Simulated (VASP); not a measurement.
# Na (P6_3/mmc) in VASP: a series of runs

Na is run at these levels: LDA; tasks: single point.

Program: VASP 6.6.1. These are calculated values, not measurements. Logs are shortened: lines on timing, memory, paths and dates and some standing lists are left out, and cuts for length are marked.

**1. The cell of the first run**

Symmetry: P6_3/mmc, No. 194, hexagonal system. Conventional cell: a = 3.525 Å, b = 3.525 Å, c = 5.711 Å, α = 90.00°, β = 90.00°, γ = 120.00°. Within 4.6 Å of Na (site symmetry -6m2) lie 12 Na at 3.51 to 3.53 Å.

This isn't the form of Na at room conditions, which is bcc.

**2. Single point, LDA**

INCAR reads:

```
SYSTEM = Na
  ALGO = Normal
  EDIFF = 1E-6
  ENCUT = 520
  GGA = CA
  ISIF = 2
  ISMEAR = -1
  LASPH = .True.
  LCHARG = .False.
  LREAL = .False.
  LWAVE = .False.
  NBANDS = 14
  NELM = 80
  PREC = Accurate
  SIGMA = 0.05
```

KPOINTS reads:

```
k-points
0
Gamma
  12 12 7
  0 0 0
```

POSCAR reads:

```
Na
1.0
    3.5250413223      0.0000000000      0.0000000000
   -1.7625206612      3.0527753345      0.0000000000
    0.0000000000      0.0000000000      5.7105669422
Na
2
Direct
    0.3333333333      0.6666666667      0.2500000000
    0.6666666667      0.3333333333      0.7500000000
```

Potentials or basis: VASP PAW LDA potentials, release 64 (Na_pv).

Started as:

```console
$ cat potpaw_LDA.64/Na_pv/POTCAR > POTCAR
$ mpirun -np 1 vasp_std > vasp.out
```

OUTCAR:

```text
SYSTEM = Na
   EDIFF = 1E-6
   ENCUT = 520
   GGA = CA
   ISIF = 2
   ISMEAR = -1
   LASPH = .True.
   LREAL = .False.
   NELM = 80
   PREC = Accurate

 ion  position               nearest neighbor table
   1  0.333  0.667  0.250-
   2  0.667  0.333  0.750-

  LATTYP: Found a hexagonal cell.
 ALAT       =     3.5250413223
 C/A-ratio  =     1.6200000000

  Lattice vectors:

 A1 = (   3.5250413223,   0.0000000000,   0.0000000000)
 A2 = (  -1.7625206612,   3.0527753345,   0.0000000000)
 A3 = (   0.0000000000,   0.0000000000,   5.7105669422)

Analysis of symmetry for initial positions (statically):
=====================================================================
 Subroutine PRICEL returns:
 Original cell was already a primitive cell.

 Routine SETGRP: Setting up the symmetry group for a
 hexagonal supercell.

 Subroutine GETGRP returns: Found 24 space group operations
 (whereof 12 operations were pure point group operations)
 out of a pool of 24 trial point group operations.

The static configuration has the point symmetry D_3d.
 The point group associated with its full space group is D_6h.

Analysis of symmetry for dynamics (positions and initial velocities):
=====================================================================
 Subroutine PRICEL returns:
 Original cell was already a primitive cell.

 Routine SETGRP: Setting up the symmetry group for a
 hexagonal supercell.

 Subroutine GETGRP returns: Found 24 space group operations
 (whereof 12 operations were pure point group operations)
 out of a pool of 24 trial point group operations.

The dynamic configuration has the point symmetry D_3d.
 The point group associated with its full space group is D_6h.

 Subroutine INISYM returns: Found 24 space group operations
 (whereof 12 operations are pure point group operations),
 and found     1 'primitive' translations

----------------------------------------------------------------------------------------

                                     Primitive cell

  volume of cell :      61.4523

  direct lattice vectors                    reciprocal lattice vectors
     3.525041322  0.000000000  0.000000000     0.283684618  0.163785390  0.000000000
    -1.762520661  3.052775335  0.000000000     0.000000000  0.327570781  0.000000000
     0.000000000  0.000000000  5.710566942     0.000000000  0.000000000  0.175113962

  length of vectors
     3.525041322  3.525041322  5.710566942     0.327570781  0.327570781  0.175113962

  position of ions in fractional coordinates (direct lattice)
     0.333333333  0.666666667  0.250000000
     0.666666667  0.333333333  0.750000000
[... 89 lines left out ...]
   NUPDOWN=      -1.0000    fix difference up-down
   EMIN   =  10.00;   EMAX   =-10.00  energy-range for DOS
   EFERMI =   0.00;   METHOD = LEGACY
   ISMEAR =    -1;   SIGMA  =   0.05  broadening in eV -4-tet -1-fermi 0-gaus
   EFERMI_NEDOS =   21; number of points for ismear=-14 and -15
   IALGO  =     38    algorithm
   IMIX   =      4    mixing-type and parameters
     AMIX     =   0.40;   BMIX     =  1.00
     AMIX_MAG =   1.60;   BMIX_MAG =  1.00
  volume/ion in A,a.u.               =      30.73       207.35
  Fermi-wavevector in a.u.,A,eV,Ry     =   0.999857  1.889457 13.601947  0.999715
  Thomas-Fermi vector in A             =   2.132175
   LORBIT       =      0    0 simple, 1 ext, 2 COOP (PROOUT), +10 PAW based schemes
   GGA     = CA    functional components
   LHFCALC =     F    Hartree Fock is set to
   AEXX    =    0.0000 exact exchange contribution
   IVDW    =     0    specifies the selected vdW correction
   LEPSILON=     F    determine dielectric tensor
   LRPA    =     F    only Hartree local field effects (RPA)
 non-spin polarized calculation
  energy-cutoff  :      520.00
  volume of cell :       61.45
 maximum number of plane-waves:      1701
 NGX is ok and might be reduce to    28

 number of electron      13.9999993 magnetization

 Free energy of the ion-electron system (eV)
  ---------------------------------------------------
  ext. energy  EPLUGINS =         0.00000000
  ---------------------------------------------------
  free energy    TOTEN  =        -2.89989381 eV

  energy without entropy =       -2.89270330  energy(sigma->0) =       -2.89629856

 E-fermi :   0.7445     XC(G=0):  -7.2774

 val. band max:        0.7308209077   @ k =   0.1667   0.1667   0.2857
 cond. band min:       0.7518908141   @ k =   0.0833   0.0833   0.1429
 fundamental gap:      0.0210699064
 Fermi energy:         0.7445099233

 k-point     1 :       0.0000    0.0000    0.0000
  band No.  band energies     occupation
      1     -24.1434      2.00000
      2     -24.0825      2.00000
      3     -24.0825      2.00000
      4     -24.0728      2.00000
      5     -24.0728      2.00000
      6     -24.0727      2.00000
      7      -2.9642      2.00000
      8       1.3794      0.00001
      9       1.9010      0.00000
     10      11.6898      0.00000
     11      11.6898      0.00000
     12      12.2310      0.00000
     13      12.2310      0.00000
     14      12.3250      0.00000
[... 377 lines left out ...]
      1     -24.1279      2.00000
      2     -24.1157      2.00000
      3     -24.1113      2.00000
      4     -24.0935      2.00000
      5     -24.0826      2.00000
      6     -24.0801      2.00000
      7      -1.0380      2.00000
      8       2.1065      0.00000
      9       3.9609      0.00000
     10       4.9794      0.00000
     11       7.0447      0.00000
     12       8.8699      0.00000
     13       9.1653      0.00000
     14      11.1144      0.00000

 [... further k-points ...]

------------------------ aborting loop because EDIFF is reached ----------------------------------------

  FORCE on cell =-STRESS in cart. coord.  units (eV):
  Direction    XX          YY          ZZ          XY          YZ          ZX
  --------------------------------------------------------------------------------------
  -------------------------------------------------------------------------------------
  Total        0.3435800      0.3435800      0.3323468     -0.0000000      0.0000000      0.0000000
  in kB        8.9577757      8.9577757      8.6649037     -0.0000000      0.0000000      0.0000000
  external PRESSURE =       8.8601517 kB  Pullay stress =       0.0000000 kB

 VOLUME and BASIS-vectors are now :
 -----------------------------------------------------------------------------
  energy-cutoff  :      520.00
  volume of cell :       61.45
      direct lattice vectors                 reciprocal lattice vectors
     3.525041322  0.000000000  0.000000000     0.283684618  0.163785390  0.000000000
    -1.762520661  3.052775335  0.000000000     0.000000000  0.327570781  0.000000000
     0.000000000  0.000000000  5.710566942     0.000000000  0.000000000  0.175113962

 POSITION                                       TOTAL-FORCE (eV/Angst)
 -----------------------------------------------------------------------------------
     -0.00000      2.03518      1.42764        -0.000000      0.000000      0.000000
      1.76252      1.01759      4.28293         0.000000     -0.000000      0.000000
 -----------------------------------------------------------------------------------
    total drift:                                0.000000     -0.000000      0.000000

  FREE ENERGIE OF THE ION-ELECTRON SYSTEM (eV)
  ---------------------------------------------------
  free  energy   TOTEN  =        -2.8998938149 eV

  energy  without entropy=       -2.8927033006  energy(sigma->0) =       -2.89629856
```

OSZICAR:

```text
N       E                     dE             d eps       ncg     rms          rms(c)
DAV:   1     0.102809006735E+03    0.10281E+03   -0.77826E+03  2128   0.101E+03
DAV:   2     0.907811367495E+00   -0.10190E+03   -0.10066E+03  2188   0.287E+02
DAV:   3    -0.285558553144E+01   -0.37634E+01   -0.37599E+01  2710   0.615E+01
DAV:   4    -0.290459811344E+01   -0.49013E-01   -0.49010E-01  2434   0.760E+00
DAV:   5    -0.290562574186E+01   -0.10276E-02   -0.10276E-02  2692   0.109E+00    0.312E-01
DAV:   6    -0.290206199360E+01    0.35637E-02   -0.15255E-03  2578   0.558E-01    0.200E-01
DAV:   7    -0.289992393617E+01    0.21381E-02   -0.20365E-03  2668   0.550E-01    0.318E-02
DAV:   8    -0.289989345830E+01    0.30478E-04   -0.23463E-04  2698   0.259E-01    0.405E-03
DAV:   9    -0.289989381491E+01   -0.35662E-06   -0.41454E-06  2452   0.309E-02
   1 F= -.28998938E+01 E0= -.28962986E+01  d E =-.719051E-02
```

stdout:

```text
POSCAR found type information on POSCAR Na
 POSCAR found :  1 types and       2 ions
 scaLAPACK will be used
 LDA part: xc-table for (Slater(with rela. corr.)+CA(PZ))
 , standard interpolation
 POSCAR, INCAR and KPOINTS ok, starting setup
 FFT: planning ... GRIDC
 FFT: planning ... GRID_SOFT
 FFT: planning ... GRID
 WAVECAR not read
 entering main loop
```

Wall time 65 s (1 thread of Oxide Virtual Turin-like, shared host); peak memory 0.14 GiB.

Results:

* Free energy: -2.8999 eV
* Pressure: 0.9 GPa
* Band gap on the k mesh: zero (bands 7 and 8 overlap by 4.31 eV)

Levels at points of the mesh, in eV from the Fermi level:
```csv
k point,band 3,band 4,band 5,band 6,band 7,band 8,band 9,band 10,band 11,band 12
"(0.00, 0.00, 0.00)",-24.83,-24.82,-24.82,-24.82,-3.71,0.63,1.16,10.95,10.95,11.49
"(0.50, 0.00, 0.00)",-24.86,-24.84,-24.83,-24.83,0.23,0.40,4.20,4.34,4.97,5.12
```

**3. Single point, LDA (30.73 Å³/atom)**

INCAR reads:

```
ALGO     = Normal         # electronic algorithm
EDIFF    = 1E-7           # SCF threshold, eV
ENCUT    = 520            # plane-wave cutoff, eV
ISIF     = 2              # what is computed and relaxed
ISMEAR   = -1             # smearing method
LASPH    = T              # aspherical terms in the spheres
LCHARG   = F              # write CHGCAR
LREAL    = F              # projectors in reciprocal space
LWAVE    = F              # write WAVECAR
NBANDS   = 14             # bands
NELM     = 100            # most SCF steps
PREC     = Accurate       # precision mode
SIGMA    = 0.05           # smearing width, eV
```

KPOINTS reads:

```
k-points
0
Gamma
  12 12 7
```

POSCAR is that of step 2.

Potentials or basis: VASP PAW LDA potentials, release 64 (Na_pv).

Started as:

```console
$ cat potpaw_LDA.64/Na_pv/POTCAR > POTCAR
$ mpirun -np 1 vasp_std > vasp.out
```

Wall time 75 s (1 thread of Oxide Virtual Turin-like, shared host); peak memory 0.14 GiB.

Results (log left out):

```yaml
Free_energy: -2.8999 eV
Pressure: 0.9 GPa
Band_gap_on_the_k_mesh: zero (bands 7 and 8 overlap by 4.31 eV)
```

Levels at points of the mesh, in eV from the Fermi level:
| k point | band 5 | band 6 | band 7 | band 8 | band 9 | band 10 |
| --- | --- | --- | --- | --- | --- | --- |
| (0.00, 0.00, 0.00) | -24.82 | -24.82 | -3.71 | 0.63 | 1.16 | 10.95 |
| (0.50, 0.00, 0.00) | -24.83 | -24.83 | 0.23 | 0.40 | 4.20 | 4.34 |

**4. Single point, LDA (30.73 Å³/atom)**

INCAR reads:

```
SYSTEM = Na
PREC = Accurate
ENCUT = 520
EDIFF = 1E-6
ISMEAR = -1
SIGMA = 0.05
LREAL = .False.
LASPH = .True.
NELM = 80
ALGO = Normal
ISIF = 2
LWAVE = .False.
LCHARG = .True.
LELF = .True.
LVHAR = .True.
NBANDS = 14
```

KPOINTS reads:

```
regular mesh
0
Gamma
  12 12 7
  0 0 0
```

POSCAR is that of step 3.

Started as:

```console
$ cat potpaw_LDA.64/Na_pv/POTCAR > POTCAR
$ mpirun -np 1 vasp_std > vasp.out
```

Run time: 67 s. Hardware: 1 thread of Oxide Virtual Turin-like, shared host; peak memory 0.14 GiB.

Results (log left out):

- Free energy: -2.8999 eV
- Pressure: 0.9 GPa
- Band gap on the k mesh: zero (bands 7 and 8 overlap by 4.31 eV)

Levels at points of the mesh, in eV from the Fermi level:
```csv
k point,band 5,band 6,band 7,band 8,band 9,band 10
"(0.00, 0.00, 0.00)",-24.82,-24.82,-3.71,0.63,1.16,10.95
"(0.50, 0.00, 0.00)",-24.83,-24.83,0.23,0.40,4.20,4.34
```

The gap in the log of VASP goes by the Fermi energy; the results here count the filled bands.